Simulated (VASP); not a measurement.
Here is a VASP 6.6.1 calculation.

File INCAR:

```
ALGO = Normal ; EDIFF = 1E-7
ENCUT = 520 ; GGA = CA
ISIF = 2 ; ISMEAR = -1
LASPH = T ; LCHARG = F
LREAL = F ; LWAVE = F
NBANDS = 26 ; NELM = 80
PREC = Accurate ; SIGMA = 0.02
```

File KPOINTS:

```
k-points
0
Gamma
  10 10 10
```

Contents of POSCAR:

```
NbAs
1.0
   -1.7086392009      1.7086392009      5.7675313460
    1.7086392009     -1.7086392009      5.7675313460
    1.7086392009      1.7086392009     -5.7675313460
Nb As
2 2
Direct
   -0.0012217565     -0.0012217565      0.0000000000
    0.7487782435      0.2487782435      0.5000000000
    0.4172217565      0.4172217565      0.0000000000
    0.1672217565      0.6672217565      0.5000000000
```

Potentials or basis: VASP PAW LDA potentials, release 64 (Nb_sv, As).

Command:

```sh
$ cat potpaw_LDA.64/Nb_sv/POTCAR potpaw_LDA.64/As/POTCAR > POTCAR
$ mpirun -np 1 vasp_std > vasp.out
```

Task: What does it give for the band gap on the k mesh?

Result: Zero (bands 18 and 19 overlap by 0.02 eV).

Task: What does it give for the pressure?

Result: 0.4 GPa.

Stress tensor (GPa, compression positive):
```
0.41 0.00 0.00
0.00 0.41 0.00
0.00 0.00 0.27
```

The LDA single point behind this (4 atoms in its input) took 7.8 min of wall time on one MPI rank of Intel Xeon Platinum 8375C (Ice Lake). The host was shared, so the time is rough.
